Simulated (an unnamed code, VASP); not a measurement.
Li3ZrN2 in VASP and in the unnamed code

The input INCAR:

```
SYSTEM = Li3ZrN2
PREC     = Accurate       ! precision mode
ENCUT    = 520            ! plane-wave cutoff, eV
EDIFF    = 1E-6           ! SCF threshold, eV
ISMEAR   = 0              ! smearing method
SIGMA    = 0.1            ! smearing width, eV
LREAL    = .FALSE.        ! projectors in reciprocal space
LASPH    = .TRUE.         ! aspherical terms in the spheres
NELM     = 100            ! most SCF steps
ALGO     = Normal         ! electronic algorithm
ISIF     = 2              ! what is computed and relaxed
LWAVE    = .FALSE.        ! write WAVECAR
LCHARG   = .FALSE.        ! write CHGCAR
GGA      = PE             ! functional
NBANDS   = 24             ! bands
```

The input KPOINTS:

```
Automatic mesh
0
G
  6 6 6
  0 0 0
```

File POSCAR:

```
Li3ZrN2
1.0
   -2.1396519800      2.1396519800      4.7271626200
    2.1396519800     -2.1396519800      4.7271626200
    2.1396519800      2.1396519800     -4.7271626200
Li Zr N
3 1 2
Direct
    0.0000000000      0.0000000000      0.0000000000
    0.2500000000      0.7500000000      0.5000000000
    0.7500000000      0.2500000000      0.5000000000
    0.5000000000      0.5000000000      0.0000000000
    0.2001489000      0.2001489000      0.0000000000
    0.7998511000      0.7998511000      0.0000000000
```

Input for the unnamed code:

```yaml
crystal:
  lattice:
    - [-2.13965198, 2.13965198, 4.72716262]
    - [2.13965198, -2.13965198, 4.72716262]
    - [2.13965198, 2.13965198, -4.72716262]
  atoms:
    - { symbol: Li, position: [0.0, 0.0, 0.0] }
    - { symbol: Li, position: [0.25, 0.75, 0.5] }
    - { symbol: Li, position: [0.75, 0.25, 0.5] }
    - { symbol: Zr, position: [0.5, 0.5, 0.0] }
    - { symbol: "N", position: [0.2001489, 0.2001489, 0.0] }
    - { symbol: "N", position: [0.7998511, 0.7998511, 0.0] }
basis:
  ecutwfc: 420
kpoints:
  mp_grid: { grid: [6, 6, 6] }
hamiltonian:
  xc: pbe
scf:
  occupations: { method: gaussian, width: 0.1 }
  lower_state_search: "off"
output:
  forces: true
  stress: true
  eigenvalues: true
```

Alike in both runs: task single point; functional PBE; k mesh 6 × 6 × 6; occupations gaussian, width 0.1 eV; no spin polarisation.

|  | VASP | unnamed code |
| --- | --- | --- |
| version | VASP 6.6.1 | unnamed code |
| potentials or method | VASP PAW PBE potentials, release 64 (Li_sv, Zr_sv, N) | scalar-relativistic, plane waves, PAW |
| plane-wave cutoff (eV) | 520 | 420 |
| valence electrons in the cell | 31 | 31 |

|  | VASP | unnamed code | unnamed code less VASP |
| --- | --- | --- | --- |
| gap on the k mesh at the Fermi level (eV) | none | none | - |
| rms of the force components (eV/Å) | 0.136 | 0.127 | -0.0087 |

Atom by atom the forces differ by 0.009 eV/Å (rms over components). A gap of «none» marks a metal or a gap that the smearing closes.

Noted on VASP's run: the cutoff is under 1.25 times that of the potentials, so the pressure is a little rough.

Time and hardware:

- unnamed code: 6.9 s of wall time on 1 thread of an Intel Xeon at 2.5 GHz (Skylake/Cascade Lake), started by `dft run input.yaml --threads 1 --pin off --max-ram 2560MiB --backend cpu --events-out ev --progress --plain --runs-dir out`.

Each run was timed once on a host shared with other jobs, which can slow it. A time includes anything else that the run computed. The unnamed code was a development build.
